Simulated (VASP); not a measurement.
# ZrTeSe in VASP: a series of runs, part 2 of 2

VASP 6.6.1. Earlier steps stand in the parts before.

### 5 Single point, PBEsol

Input file INCAR:

```
SYSTEM = ZrTeSe
PREC = Accurate
ENCUT = 520
EDIFF = 1E-7
ISMEAR = 0
SIGMA = 0.01
LREAL = .False.
LASPH = .True.
NELM = 80
ALGO = Normal
ISIF = 2
LWAVE = .False.
LCHARG = .False.
LDIPOL = .True.
IDIPOL = 3
DIPOL = 0.5 0.5 0.285
GGA = PS
NBANDS = 19
```

Input file KPOINTS:

```
regular mesh
0
Gamma
  12 12 1
  0 0 0
```

Input file POSCAR:

```
ZrTeSe
1.0
    3.8274347994      0.0000000000      0.0000000000
   -1.9137173997      3.3146557676      0.0000000000
    0.0000000000      0.0000000000     31.6293141208
Zr Se Te
1 1 1
Direct
    0.3333333333      0.6666666667      0.2886784345
    0.6666666667      0.3333333333      0.3378524831
    0.6666666667      0.3333333333      0.2271075742
```

Potentials or basis: VASP PAW PBE potentials, release 64 (Zr_sv, Se, Te).

On the command line:

```console
$ cat potpaw_PBE.64/Zr_sv/POTCAR potpaw_PBE.64/Se/POTCAR potpaw_PBE.64/Te/POTCAR > POTCAR
$ mpirun -np 1 vasp_std > vasp.out
```

OUTCAR:

```text
SYSTEM = ZrTeSe
   PREC = Accurate
   ENCUT = 520
   EDIFF = 1E-7
   ISMEAR = 0
   LREAL = .False.
   LASPH = .True.
   NELM = 80
   ISIF = 2
   GGA = PS

 ion  position               nearest neighbor table
   1  0.333  0.667  0.289-   2 2.70   2 2.70   2 2.70   3 2.95   3 2.95   3 2.95
   2  0.667  0.333  0.338-   1 2.70   1 2.70   1 2.70
   3  0.667  0.333  0.227-   1 2.95   1 2.95   1 2.95

  LATTYP: Found a hexagonal cell.
 ALAT       =     3.8274347994
 C/A-ratio  =     8.2638413921

  Lattice vectors:

 A1 = (   3.8274347994,   0.0000000000,   0.0000000000)
 A2 = (  -1.9137173997,   3.3146557676,   0.0000000000)
 A3 = (   0.0000000000,   0.0000000000,  31.6293141208)

Analysis of symmetry for initial positions (statically):
=====================================================================
 Subroutine PRICEL returns:
 Original cell was already a primitive cell.

 Routine SETGRP: Setting up the symmetry group for a
 hexagonal supercell.

 Subroutine GETGRP returns: Found  6 space group operations
 (whereof  6 operations were pure point group operations)
 out of a pool of 24 trial point group operations.

The static configuration has the point symmetry C_3v.

Analysis of symmetry for dynamics (positions and initial velocities):
=====================================================================
 Subroutine PRICEL returns:
 Original cell was already a primitive cell.

 Routine SETGRP: Setting up the symmetry group for a
 hexagonal supercell.

 Subroutine GETGRP returns: Found  6 space group operations
 (whereof  6 operations were pure point group operations)
 out of a pool of 24 trial point group operations.

The dynamic configuration has the point symmetry C_3v.

 Subroutine INISYM returns: Found  6 space group operations
[... 114 lines left out ...]
  volume/ion in A,a.u.               =     133.76       902.63
  Fermi-wavevector in a.u.,A,eV,Ry     =   0.640226  1.209852  5.576881  0.409889
  Thomas-Fermi vector in A             =   1.706163
   LORBIT       =      0    0 simple, 1 ext, 2 COOP (PROOUT), +10 PAW based schemes
   GGA     = PS    functional components
   LHFCALC =     F    Hartree Fock is set to
   AEXX    =    0.0000 exact exchange contribution
   IVDW    =     0    specifies the selected vdW correction
   LEPSILON=     F    determine dielectric tensor
   LRPA    =     F    only Hartree local field effects (RPA)
 non-spin polarized calculation
 Gauss-broadening in eV      SIGMA  =   0.01
  energy-cutoff  :      520.00
  volume of cell :      401.27
 maximum number of plane-waves:     10881
   NGX = 15   NGY = 15   NGZ =117

 dipolmoment           0.000000      0.000000      0.004278 electrons x Angstroem

 number of electron      24.0000001 magnetization

 dipolmoment           0.000000      0.000000     -0.011189 electrons x Angstroem

 Free energy of the ion-electron system (eV)
  ---------------------------------------------------
  ext. energy  EPLUGINS =         0.00000000
  ---------------------------------------------------
  free energy    TOTEN  =       -19.34401689 eV

  energy without entropy =      -19.34401689  energy(sigma->0) =      -19.34401689

 E-fermi :  -3.3326     XC(G=0):  -2.3414

 val. band max:       -3.5006906333   @ k =   0.0000   0.0000   0.0000
 cond. band min:      -3.0624475550   @ k =   0.4167  -0.0000   0.0000
 fundamental gap:      0.4382430783
 Fermi energy:        -3.3325800590

 k-point     1 :       0.0000    0.0000    0.0000
  band No.  band energies     occupation
      1     -52.4263      2.00000
      2     -30.4461      2.00000
      3     -30.4461      2.00000
      4     -30.4388      2.00000
      5     -16.1084      2.00000
      6     -14.0514      2.00000
[... 395 lines left out ...]
      6     -12.9603      2.00000
[... 11 lines left out ...]
     18       2.6380      0.00000
     19       2.7552      0.00000

------------------------ aborting loop because EDIFF is reached ----------------------------------------

 vacuum level on the upper side and lower side of the slab       (xc-potential included)        -0.087         0.070

  FORCE on cell =-STRESS in cart. coord.  units (eV):
  Direction    XX          YY          ZZ          XY          YZ          ZX
  --------------------------------------------------------------------------------------
  -------------------------------------------------------------------------------------
  Total       -1.5090759     -1.5090759     -0.4214520      0.0000000      0.0000000     -0.0000000
  in kB       -6.0253968     -6.0253968     -1.6827619      0.0000000      0.0000000     -0.0000000
  external PRESSURE =      -4.5778518 kB  Pullay stress =       0.0000000 kB

 VOLUME and BASIS-vectors are now :
 -----------------------------------------------------------------------------
  energy-cutoff  :      520.00
  volume of cell :      401.27
      direct lattice vectors                 reciprocal lattice vectors
     3.827434799  0.000000000  0.000000000     0.261271596  0.150845226  0.000000000
    -1.913717400  3.314655768  0.000000000     0.000000000  0.301690453  0.000000000
     0.000000000  0.000000000 31.629314121     0.000000000  0.000000000  0.031616240

 POSITION                                       TOTAL-FORCE (eV/Angst)
 -----------------------------------------------------------------------------------
     -0.00000      2.20977      9.13070        -0.000000     -0.000000      0.143040
      1.91372      1.10489     10.68604         0.000000     -0.000000     -0.196132
      1.91372      1.10489      7.18326         0.000000      0.000000      0.053092
 -----------------------------------------------------------------------------------
    total drift:                                0.000000     -0.000000     -0.000084

  FREE ENERGIE OF THE ION-ELECTRON SYSTEM (eV)
  ---------------------------------------------------
  free  energy   TOTEN  =       -19.3440168891 eV

  energy  without entropy=      -19.3440168891  energy(sigma->0) =      -19.34401689

 vacuum level on the upper side and lower side of the slab         2.156         2.316
```

OSZICAR:

```text
N       E                     dE             d eps       ncg     rms          rms(c)
[... 18 lines left out ...]
DAV:  19    -0.193440062552E+02   -0.16090E-04   -0.26698E-07   841   0.182E-03    0.435E-04
DAV:  20    -0.193440108617E+02   -0.46065E-05   -0.99957E-08   790   0.973E-04    0.438E-04
DAV:  21    -0.193440141256E+02   -0.32638E-05   -0.78442E-08   692   0.704E-04    0.266E-04
DAV:  22    -0.193440151768E+02   -0.10513E-05   -0.11355E-08   764   0.304E-04    0.114E-04
DAV:  23    -0.193440162720E+02   -0.10951E-05   -0.18277E-08   706   0.311E-04    0.852E-05
DAV:  24    -0.193440166696E+02   -0.39759E-06   -0.22487E-09   720   0.156E-04    0.427E-05
DAV:  25    -0.193440168480E+02   -0.17839E-06    0.53510E-10   610   0.839E-05    0.297E-05
DAV:  26    -0.193440168891E+02   -0.41138E-07    0.12152E-09   511   0.356E-05
   1 F= -.19344017E+02 E0= -.19344017E+02  d E =-.143685-126
```

stdout:

```text
POSCAR found type information on POSCAR ZrSeTe
 POSCAR found :  3 types and       3 ions
 scaLAPACK will be used
 -----------------------------------------------------------------------------
|                                                                             |
|                                                                             |
|     You enforced a specific xc type in the INCAR file but a different       |
|     I HOPE YOU KNOW WHAT YOU ARE DOING!                                     |
|                                                                             |
 -----------------------------------------------------------------------------

 LDA part: xc-table for (Slater+PW92), standard interpolation
 POSCAR, INCAR and KPOINTS ok, starting setup
 FFT: planning ... GRIDC
 FFT: planning ... GRID_SOFT
 FFT: planning ... GRID
 WAVECAR not read
 entering main loop
```

It took 3.1 min on 1 thread of Intel Xeon 6975P-C (Granite Rapids), shared host; peak memory 0.57 GiB.

What came out:

- Free energy: -19.3440 eV
- Largest force: 0.196 eV/Å
- Band gap on the k mesh: 0.44 eV, indirect (least direct gap 0.76 eV)

Forces on the atoms (eV/Å):
```
Zr   0.000  0.000  0.143
Se   0.000  0.000 -0.196
Te   0.000  0.000  0.053
```

Caveat: the PAW data sets were made with another functional, which shifts forces and pressure a little; spin-orbit coupling is left out, which moves the levels of the heavy elements.

### 6 Summary

| level | spin | k mesh | smearing | gap on the mesh (eV) | largest force (eV/Å) |
| --- | --- | --- | --- | --- | --- |
| PBE | non-collinear, zero start, SOC | 6 × 6 × 1 | fermi-dirac 0.02 eV | - | 0.20 |
| PBE | off | 6 × 6 × 1 | gaussian 0.01 eV | 0.52 | 0.19 |
| r2SCAN | off | 6 × 6 × 1 | gaussian 0.01 eV | 0.79 | 0.01 |
| PBEsol | off | 12 × 12 × 1 | gaussian 0.01 eV | 0.44 | 0.20 |

Alike in all rows: task single point; potentials or basis VASP PAW PBE potentials, release 64 (Zr_sv, Se, Te); cell as given; cutoff (eV) 520.

On the cell as given the gap runs from 0.44 eV (PBEsol) to 0.79 eV (r2SCAN); the meshes differ, which moves gaps too.

Caveats: spin-orbit coupling is left out, which moves the levels of the heavy elements (some runs); the PAW data sets were made with another functional, which shifts forces and pressure a little (some runs).

Absolute energies hang on the potentials; compare differences alone.
